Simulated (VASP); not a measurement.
A run of VASP 6.6.1 is set up as follows.

File INCAR:

```
SYSTEM = Ta3Ti
PREC = Accurate ; ENCUT = 500
EDIFF = 1E-6 ; ISMEAR = 0
SIGMA = 0.1 ; LREAL = .FALSE.
LASPH = .TRUE. ; NELM = 120
ALGO = Normal ; ISIF = 2
LWAVE = .FALSE. ; LCHARG = .FALSE.
GGA = PE ; NBANDS = 30
GGA_COMPAT = .FALSE.
```

File KPOINTS:

```
Automatic mesh
0
G
  4 4 4
  0 0 0
```

POSCAR

```
Ta3Ti
1.0
    4.2094542400      0.0000000000      0.0000000000
    0.0000000000      4.2094542400      0.0000000000
    0.0000000000      0.0000000000      4.2094542400
Ti Ta
1 3
Direct
    0.5000000000      0.5000000000      0.5000000000
    0.0000000000      0.5000000000      0.5000000000
    0.5000000000      0.0000000000      0.5000000000
    0.5000000000      0.5000000000      0.0000000000
```

Potentials or basis: VASP PAW PBE potentials, release 64 (Ti_sv, Ta_pv).

Run with:

```sh
$ cat potpaw_PBE.64/Ti_sv/POTCAR potpaw_PBE.64/Ta_pv/POTCAR > POTCAR
$ mpirun -np 1 vasp_std > vasp.out
```

(1) Estimate the pressure.

(2) Estimate the band gap on the k mesh.

Results:

(1) 61.0 GPa.

(2) zero (an odd number of electrons rules out a gap without spin polarisation).

Caveat: the k points lie up to 0.37 Å⁻¹ apart, too coarse for converged energies and pressures of a metal; spin-orbit coupling is left out, which moves the levels of the heavy elements.

The PBE single point behind this (4 atoms in its input) needed 19 s on one MPI rank of Intel Xeon 8481C. The host was shared with other jobs.
